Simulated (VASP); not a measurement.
## Ti: single point with PBE

Ti:

```
Ti
1.0
     2.89999    0.00000    0.00000
    -1.45000    2.51147    0.00000
     0.00000    0.00000    4.60066
Ti
2
Direct
  0.33333 0.66667 0.25000
  0.66667 0.33333 0.75000
```

```
Program             : VASP 6.6.1
Task                : single point
Functional          : PBE
Potentials or basis : VASP PAW PBE potentials, release 64 (Ti_sv)
Cutoff              : 500 eV
k mesh              : 11 × 11 × 6
Occupations         : fermi-dirac, width 0.1 eV
Spin                : no spin polarisation
```

| Item | Value |
| --- | --- |
| Pressure | 4.3 GPa |
| Band gap on the k mesh | zero (bands 12 and 13 overlap by 1.01 eV) |

Stress tensor (GPa, compression positive):
```
4.34 0.00 0.00
0.00 4.34 0.00
0.00 0.00 4.17
```

Levels at points of the mesh, in eV from the Fermi level:
```csv
k point,band 9,band 10,band 11,band 12,band 13,band 14,band 15,band 16
"(0.00, 0.00, 0.00)",-6.28,-2.76,0.82,0.82,0.88,0.93,1.34,1.34
"(0.00, 0.00, 0.50)",-4.37,-4.37,0.10,0.10,0.72,0.72,0.72,0.72
```

Wall time 29 s on 1 thread of Intel Xeon 8481C, on a shared host, peak memory 0.17 GiB.

Caveat: the cell stands under pressure.
